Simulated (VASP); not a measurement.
# SiGe: single point with r2SCAN

SiGe:

```
Ge Si
1.0
     3.75018    0.00000    0.00000
    -1.87509    3.38307    0.00000
     0.00000    0.00000    6.44781
Ge Si
2 2
Direct
  0.33573 0.67145 0.00182
  0.66427 0.32855 0.50182
  0.33499 0.66998 0.37318
  0.66501 0.33002 0.87318
```

This cell differs from its parent crystal: uniaxial x strain -4.0%.

```json
{
 "Program": "VASP 6.6.1",
 "Task": "single point",
 "Functional": "r2SCAN",
 "Potentials or basis": "VASP PAW PBE potentials, release 64 (Ge_d, Si)",
 "Cutoff": "520 eV",
 "k mesh": "12 × 12 × 4",
 "Occupations": "fermi-dirac, width 0.02 eV",
 "Spin": "no spin polarisation",
 "Dipole correction": "no",
 "Further INCAR settings": "ALGO = Normal; EDIFF = 1e-07; NBANDS = 26"
}
```

The pressure is 3.7 GPa. The largest force is 0.005 eV/Å and the band gap on the k mesh is 0.26 eV, indirect (least direct gap 0.78 eV).

Forces in eV/Å, atoms in the order of the input:
```
Ge   0.000  0.002  0.004
Ge   0.000 -0.002  0.004
Si   0.000  0.001 -0.004
Si   0.000 -0.001 -0.004
```

Stress tensor (GPa, compression positive):
```
7.85 0.00 0.00
0.00 1.83 0.00
0.00 0.00 1.33
```

Levels at points of the mesh, in eV from the valence-band top:
| k point | band 15 | band 16 | band 17 | band 18 | band 19 | band 20 | band 21 | band 22 |
| --- | --- | --- | --- | --- | --- | --- | --- | --- |
| (0.00, 0.00, 0.00) | -1.66 | -0.77 | -0.43 | 0.00 | 0.78 | 1.62 | 2.03 | 2.15 |
| (0.50, 0.00, 0.00) | -5.40 | -3.81 | -3.50 | -2.08 | 0.26 | 1.92 | 3.05 | 3.20 |
| (0.00, 0.50, 0.00) | -5.45 | -3.63 | -3.33 | -1.62 | 0.81 | 2.57 | 3.29 | 3.58 |
| (0.00, 0.00, 0.50) | -1.44 | -1.44 | -1.02 | -1.02 | 1.57 | 1.57 | 3.11 | 3.11 |
| (0.50, 0.00, 0.50) | -3.18 | -3.18 | -3.10 | -3.10 | 0.53 | 0.53 | 1.73 | 1.73 |
| (0.00, 0.50, 0.50) | -3.22 | -3.22 | -2.64 | -2.64 | 0.77 | 0.77 | 1.90 | 1.90 |

It took 22 min on 1 thread of Intel Xeon 8259CL, with other jobs on the host, peak memory 0.37 GiB.

Caveat: the cell differs from its parent crystal (uniaxial x strain -4.0%); the PAW data sets were made with another functional, which shifts forces and pressure a little. A k mesh can miss the band edges.
